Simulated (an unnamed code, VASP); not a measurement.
# One calculation of TaMo2Au2, two programs

```xyz
5
Lattice="2.9898 0.0000 0.0000 -1.4949 2.5893 0.0000 0.0000 0.0000 11.2847" Properties=species:S:1:pos:R:3 pbc="T T T"
Ta    0.0000    0.0000    0.0000
Mo    1.4949    0.8631    4.7260
Mo    0.0000    1.7262    6.5587
Au    1.4949    0.8631    8.9399
Au    0.0000    1.7262    2.3448
```

Change from the starting cell: species swapped into the LaAl2Ge2 type (P-3m1, No. 164).

Alike in both runs: functional PBE; k mesh 12 × 12 × 4; occupations gaussian, width 0.1 eV; no spin polarisation.

The unnamed code relaxed the structure, and its values are those at the end. VASP's run is a single point on that final structure, the one shown.

|  | VASP | unnamed code |
| --- | --- | --- |
| version | VASP 6.6.1 | unnamed code |
| potentials or method | VASP PAW PBE potentials, release 64 (Ta_pv, Mo_sv, Au) | scalar-relativistic, plane waves, PAW |
| plane-wave cutoff (eV) | 520 | 420 |
| valence electrons in the cell | 61 | 79 |

|  | VASP | unnamed code | unnamed code less VASP |
| --- | --- | --- | --- |
| gap on the k mesh at the Fermi level (eV) | none | none | - |
| pressure (GPa) | 0.1 | 0.0 | -0.12 |
| rms of the force components (eV/Å) | 0.025 | 0.002 | -0.0222 |

A gap of «none» marks a metal or a gap that the smearing closes. With one functional, cell and mesh, what is left measures potentials, basis and numerics. VASP's potentials hold 61 valence electrons a cell and the unnamed code's 79, so a difference there can come from the potentials and not from the codes.

Spin-orbit coupling is off throughout.

How long it took:

- unnamed code: 192 s of wall time on 1 thread of an Arm Neoverse N1, started by `dft run input.yaml --threads 1 --pin off --max-ram 2560MiB --backend cpu --events-out ev --progress --plain --runs-dir out`.

Each time is that of a single run on a shared host, so it is rough. The unnamed code's time covers its whole relaxation, of 6 steps. The unnamed code was a development build.
